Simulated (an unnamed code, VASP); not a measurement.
One calculation of Mn, two programs

INCAR

```
PREC = Accurate
ENCUT = 520
EDIFF = 1E-7
ISMEAR = -1
SIGMA = 0.1
LREAL = False
LASPH = True
NELM = 60
ALGO = Normal
ISIF = 2
LWAVE = False
LCHARG = True
GGA = RP
LELF = True
LVHAR = True
NBANDS = 20
```

KPOINTS

```
regular mesh
0
Gamma
  16 16 9
```

Contents of POSCAR:

```
Mn
1.0
   -1.3436331004      1.6345392124      1.1984465605
    1.6345392124     -1.3436331004      1.1984465605
    2.7392250722      2.7392250722     -0.6656514836
Mn
2
Direct
    0.0417013390      0.9582986610      1.0000000000
    0.7082986610      0.2917013390      0.5000000000
```

Input for the unnamed code:

```yaml
crystal:
  lattice:
    - [-1.3436331004, 1.6345392124, 1.1984465605]
    - [1.6345392124, -1.3436331004, 1.1984465605]
    - [2.7392250722, 2.7392250722, -0.6656514836]
  atoms:
    - { symbol: Mn, position: [0.041701339, 0.958298661, 1.0] }
    - { symbol: Mn, position: [0.708298661, 0.291701339, 0.5] }
hamiltonian:
  xc: rpbe
  pseudopotentials:
    kind: paw
    paw:
      Mn: "pseudopotentials/Mn.paw"
basis:
  ecutwfc: 420
  fft_grid_basis: typed
kpoints:
  mp_grid: { grid: [16, 16, 9], shift: [0, 0, 0] }
magnetization:
  spin_polarized: false
scf:
  occupations: { method: fermi_dirac, width: 0.1 }
  lower_state_search: "off"
output:
  stress: true
```

Alike in both runs: task single point; functional RPBE; k mesh 16 × 16 × 9; occupations fermi-dirac, width 0.1 eV; no spin polarisation.

|  | VASP | unnamed code |
| --- | --- | --- |
| version | VASP 6.6.1 | unnamed code |
| potentials or method | VASP PAW PBE potentials, release 64 (Mn_pv) | plane waves (420 eV) with PAW, scalar-relativistic |
| plane-wave cutoff (eV) | 520 | 420 |
| valence electrons in the cell | 26 | 30 |

|  | VASP | unnamed code | unnamed code less VASP |
| --- | --- | --- | --- |
| pressure (GPa) | 26.4 | 26.3 | -0.06 |
| traceless stress, the component that is largest in VASP (GPa) | -0.04 | -0.07 | -0.036 |

VASP's potentials were made for PBE, not for RPBE. VASP's potentials hold 26 valence electrons a cell and the unnamed code's 30, so a difference there can come from the potentials and not from the codes.

Cost of the runs:

- unnamed code: 5.6 s of wall time on 2 threads of an Arm Neoverse V2.

Each run was timed once on a shared host, so it is rough. A run may also have computed things that aren't shown. The unnamed code was a development build. These times show the scale of the cost.
